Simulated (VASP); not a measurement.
# Be3CdO4 (P-62c) in VASP: notebook, part 2 of 3

VASP 6.6.1. Earlier steps stand in the parts before.

## 3. Single point, PBE

File INCAR:

```
SYSTEM = Be3CdO4
PREC     = Accurate       ! precision mode
ENCUT    = 520            ! plane-wave cutoff, eV
EDIFF    = 1E-6           ! SCF threshold, eV
ISMEAR   = 0              ! smearing method
SIGMA    = 0.1            ! smearing width, eV
LREAL    = Auto         
LASPH    = .TRUE.         ! aspherical terms in the spheres
NELM     = 100            ! most SCF steps
ALGO     = Normal         ! electronic algorithm
ISIF     = 2              ! what is computed and relaxed
LWAVE    = .FALSE.        ! write WAVECAR
LCHARG   = .FALSE.        ! write CHGCAR
GGA      = PE             ! functional
NBANDS   = 56             ! bands
```

File KPOINTS:

```
Automatic mesh
0
G
  3 3 2
  0 0 0
```

File POSCAR:

```
Be3CdO4
1.0
    4.5767463371      0.0000000000      0.0000000000
   -2.2883731686      3.9635785946      0.0000000000
    0.0000000000      0.0000000000      8.7825479130
Be Cd O
6 2 8
Direct
    0.0000000000      0.0000000000      1.0000000000
    0.6666666667      0.3333333333      0.9310835456
    0.3333333333      0.6666666667      0.0689164544
    1.0000000000      0.0000000000      0.5000000000
    0.3333333333      0.6666666667      0.4310835456
    0.6666666667      0.3333333333      0.5689164544
    0.3333333333      0.6666666667      0.7500000000
    0.6666666667      0.3333333333      0.2500000000
    0.6652968100      0.6652968100      1.0000000000
    0.0000000000      0.3347031900      1.0000000000
    0.3347031900      1.0000000000      0.0000000000
    0.6652968100      0.6652968100      0.5000000000
    0.0000000000      0.3347031900      0.5000000000
    0.3347031900      1.0000000000      0.5000000000
    0.6666666667      0.3333333333      0.7500000000
    0.3333333333      0.6666666667      0.2500000000
```

Potentials or basis: VASP PAW PBE potentials, release 64 (Be, Cd, O).

Launch:

```
$ cat potpaw_PBE.64/Be/POTCAR potpaw_PBE.64/Cd/POTCAR potpaw_PBE.64/O/POTCAR > POTCAR
$ mpirun -np 1 vasp_std > vasp.out
```

OUTCAR:

```text
SYSTEM = Be3CdO4
   PREC = Accurate
   ENCUT = 520
   EDIFF = 1E-6
   ISMEAR = 0
   LREAL = Auto
   LASPH = .TRUE.
   NELM = 100
   ISIF = 2
   GGA = PE

 ion  position               nearest neighbor table
   1  0.000  0.000  0.000-   9 1.53  11 1.53  10 1.53
   2  0.667  0.333  0.931-  15 1.59  10 1.64  11 1.64   9 1.64   8 2.80   7 3.08   7 3.08   7 3.08

   3  0.333  0.667  0.069-  16 1.59  11 1.64  10 1.64   9 1.64   7 2.80   8 3.08   8 3.08   8 3.08

   4  0.000  0.000  0.500-  12 1.53  14 1.53  13 1.53
   5  0.333  0.667  0.431-  16 1.59  14 1.64  13 1.64  12 1.64   7 2.80   8 3.08   8 3.08   8 3.08

   6  0.667  0.333  0.569-  15 1.59  13 1.64  14 1.64  12 1.64   8 2.80   7 3.08   7 3.08   7 3.08

   7  0.333  0.667  0.750-  15 2.64  15 2.64  15 2.64  11 2.67  14 2.67  13 2.67  10 2.67   9 2.67
                            12 2.67   3 2.80   5 2.80   6 3.08   2 3.08   6 3.08   2 3.08   2 3.08
   8  0.667  0.333  0.250-  16 2.64  16 2.64  16 2.64  10 2.67  13 2.67  11 2.67  14 2.67   9 2.67
                            12 2.67   2 2.80   6 2.80   5 3.08   3 3.08   5 3.08   3 3.08   5 3.08
   9  0.665  0.665  0.000-   1 1.53   3 1.64   2 1.64   7 2.67   8 2.67
  10  0.000  0.335  0.000-   1 1.53   2 1.64   3 1.64   8 2.67   7 2.67
  11  0.335  0.000  0.000-   1 1.53   3 1.64   2 1.64   7 2.67   8 2.67
  12  0.665  0.665  0.500-   4 1.53   5 1.64   6 1.64   7 2.67   8 2.67
  13  0.000  0.335  0.500-   4 1.53   6 1.64   5 1.64   8 2.67   7 2.67
  14  0.335  0.000  0.500-   4 1.53   5 1.64   6 1.64   7 2.67   8 2.67
  15  0.667  0.333  0.750-   2 1.59   6 1.59   7 2.64   7 2.64   7 2.64
  16  0.333  0.667  0.250-   3 1.59   5 1.59   8 2.64   8 2.64   8 2.64

  LATTYP: Found a hexagonal cell.
 ALAT       =     4.5767463371
 C/A-ratio  =     1.9189501157

  Lattice vectors:

 A1 = (   4.5767463371,   0.0000000000,   0.0000000000)
 A2 = (  -2.2883731686,   3.9635785946,   0.0000000000)
 A3 = (   0.0000000000,   0.0000000000,   8.7825479130)

Analysis of symmetry for initial positions (statically):
=====================================================================
 Subroutine PRICEL returns:
 Original cell was already a primitive cell.

 Routine SETGRP: Setting up the symmetry group for a
 hexagonal supercell.

 Subroutine GETGRP returns: Found 12 space group operations
 (whereof  6 operations were pure point group operations)
 out of a pool of 24 trial point group operations.

The static configuration has the point symmetry D_3 .
 The point group associated with its full space group is D_3h.

Analysis of symmetry for dynamics (positions and initial velocities):
=====================================================================
 Subroutine PRICEL returns:
 Original cell was already a primitive cell.

 Routine SETGRP: Setting up the symmetry group for a
 hexagonal supercell.

 Subroutine GETGRP returns: Found 12 space group operations
 (whereof  6 operations were pure point group operations)
 out of a pool of 24 trial point group operations.

The dynamic configuration has the point symmetry D_3 .
 The point group associated with its full space group is D_3h.

 Subroutine INISYM returns: Found 12 space group operations
 (whereof  6 operations are pure point group operations),
 and found     1 'primitive' translations

----------------------------------------------------------------------------------------

[... 83 lines left out ...]
   k-points           NKPTS =      6   k-points in BZ     NKDIM =      6   number of bands    NBANDS=     56
   number of dos      NEDOS =    301   number of ions     NIONS =     16
   total plane-waves  NPLWV =  90720
   dimension x,y,z NGX =    36 NGY =   36 NGZ =   70
   dimension x,y,z NGXF=    72 NGYF=   72 NGZF=  140
   ions per type =               6   2   8
   NGX,Y,Z   is equivalent  to a cutoff of  13.08, 13.08, 13.25 a.u.
   NGXF,Y,Z  is equivalent  to a cutoff of  26.15, 26.15, 26.50 a.u.
 SYSTEM =  Be3CdO4
   PREC   = accura    normal or accurate (medium, high low for compatibility)
   ISTART =      0    job   : 0-new  1-cont  2-samecut
   ICHARG =      2    charge: 1-file 2-atom 10-const
   ISPIN  =      1    spin polarized calculation?
   LNONCOLLINEAR =      F non collinear calculations
   LSORBIT =      F    spin-orbit coupling
   LASPH  =      T    aspherical Exc in radial PAW
   ENCUT  =  520.0 eV  38.22 Ry    6.18 a.u.   8.51  8.51 16.33*2*pi/ulx,y,z
   NELM   =    100;   NELMIN=  2; NELMDL= -5     # of ELM steps
   EDIFF  = 0.1E-05   stopping-criterion for ELM
   LREAL  =      T    real-space projection
   EDIFFG = 0.1E-04   stopping-criterion for IOM
   NSW    =      0    number of steps for IOM
   IBRION =     -1    ionic relax: 0-MD 1-quasi-New 2-CG
   NFREE  =      0    steps in history (QN), initial steepest desc. (CG)
   ISIF   =      2    stress and relaxation
   ISYM   =      2    0-nonsym 1-usesym 2-fastsym
   POTIM  = 0.5000    time-step for ionic-motion
   TEBEG  =    0.0;   TEEND  =   0.0 temperature during run
   PSTRESS=    0.0 pullay stress
   NELECT =      84.0000    total number of electrons
   NUPDOWN=      -1.0000    fix difference up-down
   EMIN   =  10.00;   EMAX   =-10.00  energy-range for DOS
   EFERMI =   0.00;   METHOD = LEGACY
   ISMEAR =     0;   SIGMA  =   0.10  broadening in eV -4-tet -1-fermi 0-gaus
   EFERMI_NEDOS =   21; number of points for ismear=-14 and -15
   IALGO  =     38    algorithm
   IMIX   =      4    mixing-type and parameters
     AMIX     =   0.40;   BMIX     =  1.00
     AMIX_MAG =   1.60;   BMIX_MAG =  1.00
  volume/ion in A,a.u.               =       9.96        67.20
  Fermi-wavevector in a.u.,A,eV,Ry     =   1.322553  2.499262 23.798570  1.749146
  Thomas-Fermi vector in A             =   2.452225
   LORBIT       =      0    0 simple, 1 ext, 2 COOP (PROOUT), +10 PAW based schemes
   GGA     = PE    functional components
   LHFCALC =     F    Hartree Fock is set to
   AEXX    =    0.0000 exact exchange contribution
   IVDW    =     0    specifies the selected vdW correction
   LEPSILON=     F    determine dielectric tensor
   LRPA    =     F    only Hartree local field effects (RPA)
 non-spin polarized calculation
 Gauss-broadening in eV      SIGMA  =   0.10
  energy-cutoff  :      520.00
  volume of cell :      159.32
 maximum number of plane-waves:      4335
 NGX is ok and might be reduce to    36
   NGX = 17   NGY = 17   NGZ = 33

 number of electron      84.0000025 magnetization

 Free energy of the ion-electron system (eV)
  ---------------------------------------------------
  ext. energy  EPLUGINS =         0.00000000
  ---------------------------------------------------
  free energy    TOTEN  =       -98.30207531 eV

  energy without entropy =      -98.30206191  energy(sigma->0) =      -98.30206861

 E-fermi :   1.9996     XC(G=0): -10.3776

 val. band max:        1.7168346753   @ k =   0.0000   0.0000   0.0000
 cond. band min:       2.2489700590   @ k =   0.0000   0.0000   0.0000
 fundamental gap:      0.5321353836
 Fermi energy:         1.9995500224

 k-point     1 :       0.0000    0.0000    0.0000
  band No.  band energies     occupation
      1     -16.3243      2.00000
      2     -16.1468      2.00000
      3     -14.7068      2.00000
      4     -14.7068      2.00000
      5     -14.7057      2.00000
      6     -14.7057      2.00000
[... 331 lines left out ...]
     53      13.2978      0.00000
     54      13.2978      0.00000
 [bands above 54 left out]

------------------------ aborting loop because EDIFF is reached ----------------------------------------

  FORCE on cell =-STRESS in cart. coord.  units (eV):
  Direction    XX          YY          ZZ          XY          YZ          ZX
  --------------------------------------------------------------------------------------
  -------------------------------------------------------------------------------------
  Total        0.3146965      0.3146965      0.2226411     -0.0000000      0.0000000      0.0000000
  in kB        3.1647377      3.1647377      2.2389842     -0.0000000      0.0000000      0.0000000
  external PRESSURE =       2.8561532 kB  Pullay stress =       0.0000000 kB

 VOLUME and BASIS-vectors are now :
 -----------------------------------------------------------------------------
  energy-cutoff  :      520.00
  volume of cell :      159.32
      direct lattice vectors                 reciprocal lattice vectors
     4.576746337  0.000000000  0.000000000     0.218495832  0.126148628  0.000000000
    -2.288373169  3.963578595  0.000000000     0.000000000  0.252297255  0.000000000
     0.000000000  0.000000000  8.782547913     0.000000000  0.000000000  0.113862174

 POSITION                                       TOTAL-FORCE (eV/Angst)
 -----------------------------------------------------------------------------------
      0.00000      0.00000      0.00000         0.000000     -0.000000     -0.000000
      2.28837      1.32119      8.17729         0.000000     -0.000000     -0.011038
     -0.00000      2.64239      0.60526         0.000000     -0.000000      0.011038
      0.00000      0.00000      4.39127         0.000000     -0.000000      0.000000
     -0.00000      2.64239      3.78601         0.000000     -0.000000     -0.011038
      2.28837      1.32119      4.99654         0.000000     -0.000000      0.011038
[... 8 lines left out ...]
      2.28837      1.32119      6.58691         0.000000     -0.000000      0.000000
     -0.00000      2.64239      2.19564         0.000000     -0.000000     -0.000000
 -----------------------------------------------------------------------------------
    total drift:                               -0.000002     -0.000003     -0.000000

  FREE ENERGIE OF THE ION-ELECTRON SYSTEM (eV)
  ---------------------------------------------------
  free  energy   TOTEN  =       -98.3020753068 eV

  energy  without entropy=      -98.3020619146  energy(sigma->0) =      -98.30206861
```

It took 4.6 min on 1 thread of AMD EPYC, shared host; peak memory 0.26 GiB.

What came out:

| Quantity | Value |
| --- | --- |
| Free energy | -98.3021 eV |
| Pressure | 0.3 GPa |
| Largest force | 0.018 eV/Å |
| Band gap on the k mesh | 0.53 eV |

Forces in eV/Å, atoms in the order of the input:
```
Be   0.000  0.000  0.000
Be   0.000  0.000 -0.011
Be   0.000  0.000  0.011
Be   0.000  0.000  0.000
Be   0.000  0.000 -0.011
Be   0.000  0.000  0.011
Cd   0.000  0.000  0.000
Cd   0.000  0.000  0.000
O    0.009  0.015  0.000
O    0.009 -0.015  0.000
O   -0.018  0.000  0.000
O    0.009  0.015  0.000
O    0.009 -0.015  0.000
O   -0.018  0.000  0.000
O    0.000  0.000  0.000
O    0.000  0.000  0.000
```

Levels at points of the mesh, in eV from the valence-band top:
```tsv
k point	band 39	band 40	band 41	band 42	band 43	band 44	band 45	band 46
(0.00, 0.00, 0.00)	-0.18	-0.18	0.00	0.00	0.53	3.61	6.79	7.64
(0.00, 0.00, 0.50)	-0.18	-0.18	-0.18	-0.18	1.95	1.95	8.20	8.20
```

Caveat: the k points lie up to 0.53 Å⁻¹ apart; semilocal functionals underestimate gaps, and a narrow one can read as zero.

[end of part 2 of 3]
